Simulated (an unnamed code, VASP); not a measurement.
Hf2ClO4 in VASP and in the unnamed code

```
O Hf Cl
1.0
     3.58745    0.00000    0.00000
    -1.79372    3.10682    0.00000
     0.00000    0.00000   21.46123
O Hf Cl
4 2 1
Direct
  0.00000 0.00000 0.18638
  0.33333 0.66667 0.25463
  0.66667 0.33333 0.31822
  0.00000 0.00000 0.38960
  0.66667 0.33333 0.22050
  0.33333 0.66667 0.35277
  0.00000 0.50000 0.50609
```

Alike in both runs: task single point; functional PBE; dispersion D3(BJ); k mesh 9 × 9 × 1; occupations gaussian, width 0.05 eV; collinear spin.

|  | VASP | unnamed code |
| --- | --- | --- |
| version | VASP 6.6.1 | unnamed code |
| potentials or method | VASP PAW PBE potentials, release 64 (O, Hf_pv, Cl) | scalar-relativistic, plane waves, PAW |
| plane-wave cutoff (eV) | 520 | 420 |
| valence electrons in the cell | 51 | 83 |

```csv
,VASP,unnamed code,unnamed code less VASP
gap on the k mesh at the Fermi level (eV),none,none,-
rms of the force components (eV/Å),0.287,0.294,+0.0070
net moment per atom (μB),0.14,0.14,0.000
size of the moment on the site where the two differ most (μB),0.67,0.81,+0.139
```

Site moments also hang on the region over which each program counts them. A gap of «none» marks a metal or a gap that the smearing closes. VASP's potentials hold 51 valence electrons a cell and the unnamed code's 83, so a difference there can come from the potentials and not from the codes. The unnamed code's warnings: stability check not made.

Spin-orbit coupling is off throughout.

How long it took:

- unnamed code: 109 s of wall time on 1 thread of an Arm Neoverse V2, started by `dft run input.yaml --threads 1 --pin off --max-ram 3072MiB --backend cpu --events-out ev --progress --plain --runs-dir out`.

Each run was timed once on a host shared with other jobs, which can slow it. A time includes anything else that the run computed. The unnamed code was a development build.
